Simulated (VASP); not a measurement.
# InSe2 (P4/nmm) in VASP: further runs, part 2 of 2

VASP 6.6.1. Earlier steps stand in the parts before.

## (3) Single point, PBEsol (24.08 Å³/atom)

INCAR reads:

```
SYSTEM = InSe2
ALGO = Normal
EDIFF = 1E-6
ENCUT = 500
GGA = PS
GGA_COMPAT = .FALSE.
ISIF = 2
ISMEAR = 0
LASPH = .TRUE.
LCHARG = .FALSE.
LREAL = .FALSE.
LWAVE = .FALSE.
NBANDS = 34
NELM = 120
PREC = Accurate
SIGMA = 0.15
```

KPOINTS reads:

```
k-points
0
G
  12 12 6
  0 0 0
```

POSCAR reads:

```
InSe2
1.0
    3.9792417236      0.0000000000      0.0000000000
    0.0000000000      3.9792417236      0.0000000000
    0.0000000000      0.0000000000      9.1255950448
In Se
2 4
Direct
    0.0000000000      0.5000000000      0.7051305474
    0.5000000000      0.0000000000      0.2948694526
    0.0000000000      0.5000000000      0.3669976431
    0.5000000000      0.0000000000      0.6330023569
    0.0000000000      0.0000000000      0.0000000000
    0.5000000000      0.5000000000      0.0000000000
```

Potentials or basis: VASP PAW PBE potentials, release 64 (In_d, Se).

Started as:

```sh
> cat potpaw_PBE.64/In_d/POTCAR potpaw_PBE.64/Se/POTCAR > POTCAR
> mpirun -np 1 vasp_std > vasp.out
```

OUTCAR:

```text
SYSTEM = InSe2
   EDIFF = 1E-6
   ENCUT = 500
   GGA = PS
   ISIF = 2
   ISMEAR = 0
   LASPH = .TRUE.
   LREAL = .FALSE.
   NELM = 120
   PREC = Accurate

 ion  position               nearest neighbor table
   1  0.000  0.500  0.705-   4 2.89   4 2.89   4 2.89   4 2.89   3 3.09   5 3.35   6 3.35   6 3.35
                             5 3.35
   2  0.500  0.000  0.295-   3 2.89   3 2.89   3 2.89   3 2.89   4 3.09   6 3.35   6 3.35   5 3.35
                             5 3.35
   3  0.000  0.500  0.367-   2 2.89   2 2.89   2 2.89   2 2.89   1 3.09
   4  0.500  0.000  0.633-   1 2.89   1 2.89   1 2.89   1 2.89   2 3.09
   5  0.000  0.000  0.000-   1 3.35   2 3.35   1 3.35   2 3.35
   6  0.500  0.500  0.000-   1 3.35   2 3.35   2 3.35   1 3.35

  LATTYP: Found a simple tetragonal cell.
 ALAT       =     3.9792417236
 C/A-ratio  =     2.2933000000

  Lattice vectors:

 A1 = (   3.9792417236,   0.0000000000,   0.0000000000)
 A2 = (   0.0000000000,   3.9792417236,   0.0000000000)
 A3 = (   0.0000000000,   0.0000000000,   9.1255950448)

Analysis of symmetry for initial positions (statically):
[... 179 lines left out ...]
  ---------------------------------------------------
  free energy    TOTEN  =       -22.53282381 eV

  energy without entropy =      -22.50945762  energy(sigma->0) =      -22.52114071

 E-fermi :   4.7972     XC(G=0): -10.1199

 val. band max:        4.7945932343   @ k =   0.3333   0.3333   0.1667
 cond. band min:       4.8048030157   @ k =   0.0833   0.0833   0.3333
 fundamental gap:      0.0102097814
 Fermi energy:         4.7972032404

 k-point     1 :       0.0000    0.0000    0.0000
  band No.  band energies     occupation
      1      -9.9466      2.00000
      2      -9.5284      2.00000
      3      -9.4175      2.00000
      4      -9.3482      2.00000
      5      -9.3424      2.00000
      6      -9.3114      2.00000
[... 877 lines left out ...]
     33      10.9218      0.00000
     34      11.8015      0.00000

 [... further k-points ...]
[... 5 lines left out ...]
  --------------------------------------------------------------------------------------
  -------------------------------------------------------------------------------------
  Total       -5.7752525     -5.7752525     -0.4345612      0.0000000     -0.0000000      0.0000000
  in kB      -64.0353402    -64.0353402     -4.8183645      0.0000000     -0.0000000      0.0000000
  external PRESSURE =     -44.2963483 kB  Pullay stress =       0.0000000 kB

 VOLUME and BASIS-vectors are now :
 -----------------------------------------------------------------------------
  energy-cutoff  :      500.00
  volume of cell :      144.50
      direct lattice vectors                 reciprocal lattice vectors
     3.979241724  0.000000000  0.000000000     0.251304160  0.000000000  0.000000000
     0.000000000  3.979241724  0.000000000     0.000000000  0.251304160  0.000000000
     0.000000000  0.000000000  9.125595045     0.000000000  0.000000000  0.109581895

 POSITION                                       TOTAL-FORCE (eV/Angst)
 -----------------------------------------------------------------------------------
      0.00000      1.98962      6.43474        -0.000000      0.000000     -0.317865
      1.98962      0.00000      2.69086         0.000000      0.000000      0.317865
      0.00000      1.98962      3.34907        -0.000000     -0.000000     -0.034337
      1.98962      0.00000      5.77652         0.000000      0.000000      0.034337
      0.00000      0.00000      0.00000         0.000000     -0.000000      0.000000
      1.98962      1.98962      0.00000         0.000000      0.000000      0.000000
 -----------------------------------------------------------------------------------
    total drift:                                0.000000      0.000000     -0.000000

  FREE ENERGIE OF THE ION-ELECTRON SYSTEM (eV)
  ---------------------------------------------------
  free  energy   TOTEN  =       -22.5328238093 eV

  energy  without entropy=      -22.5094576179  energy(sigma->0) =      -22.52114071
```

Run time: 7.9 min. Hardware: 1 thread of Oxide Virtual Turin-like, shared host; peak memory 0.49 GiB.

Results:

```yaml
Free_energy: -22.5328 eV
Pressure: -4.4 GPa
Largest_force: 0.318 eV/Å
Band_gap_on_the_k_mesh: zero (bands 25 and 26 overlap by 1.91 eV)
```

Forces on the atoms (eV/Å):
```
In   0.000  0.000 -0.318
In   0.000  0.000  0.318
Se   0.000  0.000 -0.034
Se   0.000  0.000  0.034
Se   0.000  0.000  0.000
Se   0.000  0.000  0.000
```

Stress tensor (GPa, compression positive):
```
-6.40  0.00  0.00
 0.00 -6.40  0.00
 0.00  0.00 -0.48
```

Levels at points of the mesh, in eV from the Fermi level:
| k point | band 21 | band 22 | band 23 | band 24 | band 25 | band 26 | band 27 | band 28 | band 29 | band 30 |
| --- | --- | --- | --- | --- | --- | --- | --- | --- | --- | --- |
| (0.00, 0.00, 0.00) | -2.11 | -2.07 | -1.36 | -1.36 | 0.13 | 0.85 | 2.57 | 2.57 | 3.72 | 4.76 |
| (0.50, 0.00, 0.00) | -1.76 | -1.76 | -1.05 | -1.05 | -0.78 | -0.78 | 1.93 | 1.93 | 3.22 | 3.22 |
| (0.50, 0.50, 0.00) | -3.54 | -3.54 | -1.13 | -1.13 | -0.58 | -0.58 | 3.06 | 3.06 | 4.05 | 4.05 |
| (0.00, 0.00, 0.50) | -2.29 | -1.25 | -1.25 | -0.47 | 0.13 | 1.02 | 2.47 | 2.57 | 2.57 | 3.62 |
| (0.50, 0.00, 0.50) | -1.64 | -1.64 | -0.80 | -0.80 | -0.42 | -0.42 | 1.39 | 1.39 | 3.62 | 3.62 |
| (0.50, 0.50, 0.50) | -3.26 | -3.26 | -1.55 | -1.55 | -1.20 | -1.20 | 4.05 | 4.05 | 4.22 | 4.22 |

Caveat: the stress differs along the axes, from -6 to -0 GPa; the PAW data sets were made with another functional, which shifts forces and pressure a little; spin-orbit coupling is left out, which moves the levels of the heavy elements.

## (4) Single point, PBEsol (25.30 Å³/atom)

This run uses another cell than the first one, of 25.30 Å³/atom.

INCAR reads:

```
PREC = Accurate
ENCUT = 500
EDIFF = 1E-6
ISMEAR = 0
SIGMA = 0.15
LREAL = F
LASPH = T
NELM = 120
ALGO = Normal
ISIF = 2
LWAVE = F
LCHARG = T
GGA = PS
LELF = T
LVHAR = T
NBANDS = 34
GGA_COMPAT = F
```

KPOINTS reads:

```
regular mesh
0
Gamma
  12 12 6
```

Changes to POSCAR since step 3:

```diff
@@ -2,5 +2,5 @@
 1.0
-    3.9792417236      0.0000000000      0.0000000000
-    0.0000000000      3.9792417236      0.0000000000
-    0.0000000000      0.0000000000      9.1255950448
+    4.0453316432      0.0000000000      0.0000000000
+    0.0000000000      4.0453316432      0.0000000000
+    0.0000000000      0.0000000000      9.2771590573
 In Se
```

Started as:

```sh
> cat potpaw_PBE.64/In_d/POTCAR potpaw_PBE.64/Se/POTCAR > POTCAR
> mpirun -np 1 vasp_std > vasp.out
```

Run time: 9.9 min. Hardware: 1 thread of Oxide Virtual Turin-like, shared host; peak memory 0.51 GiB.

The run converged. Its results:

* Free energy: -22.2818 eV
* Pressure: -6.5 GPa
* Largest force: 0.378 eV/Å
* Band gap on the k mesh: zero (bands 25 and 26 overlap by 1.74 eV)

Forces on the atoms (eV/Å):
```
In   0.000  0.000 -0.378
In   0.000  0.000  0.378
Se   0.000  0.000 -0.046
Se   0.000  0.000  0.046
Se   0.000  0.000  0.000
Se   0.000  0.000  0.000
```

Stress tensor (GPa, compression positive):
```
-8.73  0.00  0.00
 0.00 -8.73  0.00
 0.00  0.00 -2.04
```

Levels at points of the mesh, in eV from the Fermi level:
```
           k point  band 23  band 24  band 25  band 26  band 27  band 28
(0.00, 0.00, 0.00)    -1.24    -1.24     0.15     0.84     2.42     2.42
(0.50, 0.00, 0.00)    -0.97    -0.97    -0.71    -0.71     1.79     1.79
(0.50, 0.50, 0.00)    -1.04    -1.04    -0.55    -0.55     3.14     3.14
(0.00, 0.00, 0.50)    -1.14    -0.54     0.15     0.97     2.42     2.42
(0.50, 0.00, 0.50)    -0.74    -0.74    -0.37    -0.37     1.35     1.35
(0.50, 0.50, 0.50)    -1.42    -1.42    -1.09    -1.09     3.77     3.77
```

Caveat: the stress differs along the axes, from -9 to -2 GPa; the PAW data sets were made with another functional, which shifts forces and pressure a little; spin-orbit coupling is left out, which moves the levels of the heavy elements.

## (5) Single point, PBEsol (25.30 Å³/atom)

This run uses another cell than the first one, of 25.30 Å³/atom.

INCAR reads:

```
SYSTEM = InSe2
ALGO = Normal
EDIFF = 1E-6
ENCUT = 500
GGA = PS
GGA_COMPAT = .False.
ISIF = 2
ISMEAR = 0
LASPH = .True.
LCHARG = .True.
LELF = .True.
LREAL = .False.
LVHAR = .True.
LWAVE = .False.
NBANDS = 34
NELM = 120
PREC = Accurate
SIGMA = 0.15
```

KPOINTS reads:

```
k-points
0
Gamma
  12 12 6
  0 0 0
```

Changes to POSCAR since step 4:

```diff
@@ -2,5 +2,5 @@
 1.0
-    4.0453316432      0.0000000000      0.0000000000
-    0.0000000000      4.0453316432      0.0000000000
-    0.0000000000      0.0000000000      9.2771590573
+    3.9643402121      0.0000000000      0.0000000000
+    0.0000000000      3.9643402121      0.0000000000
+    0.0000000000      0.0000000000      9.6600957339
 In Se
```

Started as:

```sh
> cat potpaw_PBE.64/In_d/POTCAR potpaw_PBE.64/Se/POTCAR > POTCAR
> mpirun -np 1 vasp_std > vasp.out
```

Wall time 8.8 min (1 thread of Oxide Virtual Turin-like, shared host); peak memory 0.51 GiB.

It converged, with:

```
Free energy            : -22.4903 eV
Pressure               : -5.4 GPa
Largest force          : 0.222 eV/Å
Band gap on the k mesh : zero (bands 25 and 26 overlap by 1.87 eV)
```

Forces in eV/Å, atoms in the order of the input:
```
In   0.000  0.000 -0.222
In   0.000  0.000  0.222
Se   0.000  0.000 -0.110
Se   0.000  0.000  0.110
Se   0.000  0.000  0.000
Se   0.000  0.000  0.000
```

Stress tensor (GPa, compression positive):
```
-6.78  0.00  0.00
 0.00 -6.78  0.00
 0.00  0.00 -2.79
```

Levels at points of the mesh, in eV from the Fermi level:
```csv
k point,band 23,band 24,band 25,band 26,band 27,band 28
"(0.00, 0.00, 0.00)",-1.42,-1.42,0.30,0.74,2.72,2.72
"(0.50, 0.00, 0.00)",-1.13,-1.13,-0.76,-0.76,1.75,1.75
"(0.50, 0.50, 0.00)",-1.27,-1.27,-0.81,-0.81,2.91,2.91
"(0.00, 0.00, 0.50)",-1.36,-1.06,0.29,0.80,2.21,2.72
"(0.50, 0.00, 0.50)",-0.77,-0.77,-0.70,-0.70,1.26,1.26
"(0.50, 0.50, 0.50)",-1.52,-1.52,-1.18,-1.18,3.72,3.72
```

Caveat: the cell stands under tension; the PAW data sets were made with another functional, which shifts forces and pressure a little; spin-orbit coupling is left out, which moves the levels of the heavy elements.

## (6) Overview

```csv
cell,gap on the mesh (eV),pressure (GPa),largest force (eV/Å)
"a = 4.143, b = 4.143, c = 8.417 Å, 6 atoms",none,-5.2,0.45
"a = 3.979, b = 3.979, c = 9.126 Å, 6 atoms",none,-4.4,0.32
"a = 4.045, b = 4.045, c = 9.277 Å, 6 atoms",none,-6.5,0.38
"a = 3.964, b = 3.964, c = 9.660 Å, 6 atoms",none,-5.4,0.22
```

Alike in all rows: task single point; level PBEsol; potentials or basis VASP PAW PBE potentials, release 64 (In_d, Se); no spin polarisation; k mesh 12 × 12 × 6; cutoff (eV) 500; smearing gaussian 0.15 eV.

Caveats: the PAW data sets were made with another functional, which shifts forces and pressure a little; spin-orbit coupling is left out, which moves the levels of the heavy elements; the stress differs along the axes, from -8 to -0 GPa (at least some runs); the stress differs along the axes, from -6 to -0 GPa (at least some runs); the stress differs along the axes, from -9 to -2 GPa (at least some runs); the cell stands under tension (at least some runs).

Absolute energies hang on the potentials; compare differences alone.

The gap in the log of VASP goes by the Fermi energy; the results here count the filled bands.